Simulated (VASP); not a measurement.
The system is Cu.

```
CELL_PARAMETERS angstrom
-1.43419 1.43419 1.43419
1.43419 -1.43419 1.43419
1.43419 1.43419 -1.43419
ATOMIC_POSITIONS crystal
Cu 0.00000 0.00000 0.00000
```

This isn't the form of Cu at room conditions, which is fcc.

```yaml
Program: VASP 6.6.1
Task: relaxation of cell and atoms
Functional: PBEsol
Potentials_or_basis: VASP PAW PBE potentials, release 64 (Cu)
Cutoff: 600 eV
k_mesh: 20 × 20 × 20
Occupations: gaussian, width 0.1 eV
Spin: no spin polarisation
```

At the start: pressure -5.0 GPa; volume 11.80 Å³/atom.

**Question.** How do energy, volume and symmetry change on relaxing?

**Answer.** Over 3 steps the energy falls by 6.4 meV/atom and the volume is 11.41 Å³/atom (-3.3 %); space group Im-3m (No. 229, to 0.1 Å) before and after.

The path:
```csv
step,energy change (eV),largest force (eV/Å),pressure (GPa),volume (Å³)
1,0.0000,0.0000,-5.00,11.80
2,-0.0041,0.0000,3.38,11.18
3,-0.0064,0.0000,0.01,11.41
```

Final structure:
```cif
data_structure
_symmetry_space_group_name_H-M 'P 1'
_symmetry_Int_Tables_number 1
_cell_length_a 2.4562
_cell_length_b 2.4562
_cell_length_c 2.4562
_cell_angle_alpha 109.471
_cell_angle_beta 109.471
_cell_angle_gamma 109.471
_cell_volume 11.41
loop_
_atom_site_label
_atom_site_type_symbol
_atom_site_fract_x
_atom_site_fract_y
_atom_site_fract_z
_atom_site_occupancy
Cu1 Cu 0.00000 0.00000 0.00000 1
```

Caveat: the PAW data sets were made with another functional, which shifts forces and pressure a little.

Run time: the PBEsol cell relaxation behind this took 50 s (wall time) on one MPI rank of Intel Xeon 8481C. Launch command: `mpirun -np 1 vasp_std > vasp.out`. The host was shared with other jobs.
